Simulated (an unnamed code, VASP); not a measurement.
# One calculation of AlHF2, two programs

File INCAR:

```
SYSTEM = AlHF2
PREC = Accurate
ENCUT = 600
EDIFF = 1E-7
ISMEAR = 0
SIGMA = 0.1
LREAL = .False.
LASPH = .True.
NELM = 200
ALGO = Normal
ISIF = 3
LWAVE = .False.
LCHARG = .False.
ISPIN = 2
MAGMOM = 0 0 1 1
LORBIT = 11
GGA = PE
IBRION = 2
NSW = 90
EDIFFG = -0.04
GGA_COMPAT = .False.
NELMIN = 4
```

Contents of KPOINTS:

```
regular mesh
0
Gamma
  6 6 4
  0 0 0
```

POSCAR

```
AlHF2
1.0
    3.0037937200      0.0000000000      0.0000000000
   -1.5018968600      2.6013616700      0.0000000000
    0.0000000000      0.0000000000      5.3491229100
Al H F
1 1 2
Direct
    0.0000000000      0.0000000000      0.0000000000
    0.0000000000      0.0000000000      0.5000000000
    0.3333333300      0.6666666700      0.2483033800
    0.6666666700      0.3333333300      0.7516966200
```

Input for the unnamed code:

```yaml
crystal:
  lattice:
    - [3.00379372, 0.0, 0.0]
    - [-1.50189686, 2.60136167, 0.0]
    - [0.0, 0.0, 5.34912291]
  atoms:
    - { symbol: Al, position: [0.0, 0.0, 0.0] }
    - { symbol: H, position: [0.0, 0.0, 0.5] }
    - { symbol: F, position: [0.33333333, 0.66666667, 0.24830338], spin: 1.0 }
    - { symbol: F, position: [0.66666667, 0.33333333, 0.75169662], spin: 1.0 }
basis:
  ecutwfc: 420
kpoints:
  mp_grid: { grid: [6, 6, 4] }
hamiltonian:
  xc: pbe
scf:
  occupations: { method: gaussian, width: 0.1 }
  lower_state_search: "off"
output:
  forces: true
  stress: true
  eigenvalues: true
  populations: true
magnetization:
  spin_polarized: true
relax:
  adjacent_minimum: "off"
  f_tol: 0.04
  max_steps: 70
  cell: { stress_tol: 0.4 }
```

Change from the starting cell: species swapped into the LiHfSe2 type (P-3m1, No. 164).

Alike in both runs: task relaxation of cell and atoms; functional PBE; k mesh 6 × 6 × 4; occupations gaussian, width 0.1 eV; collinear spin.

```csv
,VASP,unnamed code
version,VASP 6.6.1,unnamed code
potentials or method,"VASP PAW PBE potentials, release 64 (Al, H, F)","scalar-relativistic, plane waves, PAW"
plane-wave cutoff (eV),600,420
valence electrons in the cell,18,18
```

|  | VASP | unnamed code | unnamed code less VASP |
| --- | --- | --- | --- |
| gap on the k mesh at the Fermi level, each at its own relaxed structure (eV) | 3.64 | 3.63 | -0.004 |
| net moment per atom (μB) | 0.00 | 0.00 | 0.000 |
| relaxed volume (Å³/atom) | 8.88 | 8.97 | +0.093 |
| relaxed length of the cell vector where the two differ most in proportion (Å) | 3.496 | 3.512 | +0.0162 |

The unnamed code's warnings: seeded moment not kept.

Noted on VASP's run: the volume moved by over 15 %.

Cost of the runs:

- unnamed code: 28 s of wall time on 1 thread of an Intel Xeon Platinum 8488C (Sapphire Rapids), started by `dft run input.yaml --threads 1 --pin off --max-ram 2560MiB --backend cpu --events-out ev --progress --plain --runs-dir out`.

Each time is that of a single run on a shared host, so it is rough. The unnamed code's time covers its whole relaxation, of 18 steps. The unnamed code was a development build. These times show the scale of the cost.
